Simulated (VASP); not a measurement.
Write the native input for VASP 6.6.1 that does the following.

- Task: single point
- Functional: PBE
- Potentials or basis: VASP PAW PBE potentials, release 64 (Zr_sv, Sb, H)
- Cutoff: 520 eV
- k mesh: 6 × 6 × 2
- Occupations: gaussian, width 0.1 eV
- Spin: no spin polarisation
- Dipole correction: no
- Further INCAR settings: ALGO = Normal; EDIFF = 1e-06; NBANDS = 40

The structure of Zr2SbH lies in POSCAR:

```
Zr2SbH
1.0
    3.3331179089      0.0000000000      0.0000000000
    1.5675011844      3.2046404518      0.0000000000
    1.1578155034      0.4526477644     13.6923332021
Zr Sb H
4 2 2
Direct
    0.8121831033      0.3491982119      0.5770513753
    0.2450375619      0.8168728509      0.0775936033
    0.7248959363      0.2948195530      0.8935056606
    0.1605666690      0.7652874531      0.3953680872
    0.4462877101      0.9555450553      0.7343333716
    0.8667860256      0.4231156728      0.2360292121
    0.5929174281      0.1854093268      0.0408877145
    0.1513255657      0.7097518762      0.5452309754
```

One way to write it, as run:

INCAR

```
PREC     = Accurate       # precision mode
ENCUT    = 520            # plane-wave cutoff, eV
EDIFF    = 1E-6           # SCF threshold, eV
ISMEAR   = 0              # smearing method
SIGMA    = 0.1            # smearing width, eV
LREAL    = False          # projectors in reciprocal space
LASPH    = True           # aspherical terms in the spheres
NELM     = 80             # most SCF steps
ALGO     = Normal         # electronic algorithm
ISIF     = 2              # what is computed and relaxed
LWAVE    = False          # write WAVECAR
LCHARG   = False          # write CHGCAR
GGA      = PE             # functional
NBANDS   = 40             # bands
```

KPOINTS

```
Automatic mesh
0
Gamma
  6 6 2
```

Potentials or basis: VASP PAW PBE potentials, release 64 (Zr_sv, Sb, H).

The run is started by

```console
$ cat potpaw_PBE.64/Zr_sv/POTCAR potpaw_PBE.64/Sb/POTCAR potpaw_PBE.64/H/POTCAR > POTCAR
$ mpirun -np 1 vasp_std > vasp.out
```

Results of the run:

```json
{
  "Pressure": "0.4 GPa",
  "Largest force": "0.112 eV/Å",
  "Band gap on the k mesh": "zero (bands 30 and 31 overlap by 0.68 eV)"
}
```

Caveat: spin-orbit coupling is left out, which moves the levels of the heavy elements.

It took 3.3 min on 1 thread of AMD EPYC 9R45 96-Core Processor (Zen 5), on a shared host, peak memory 0.36 GiB.
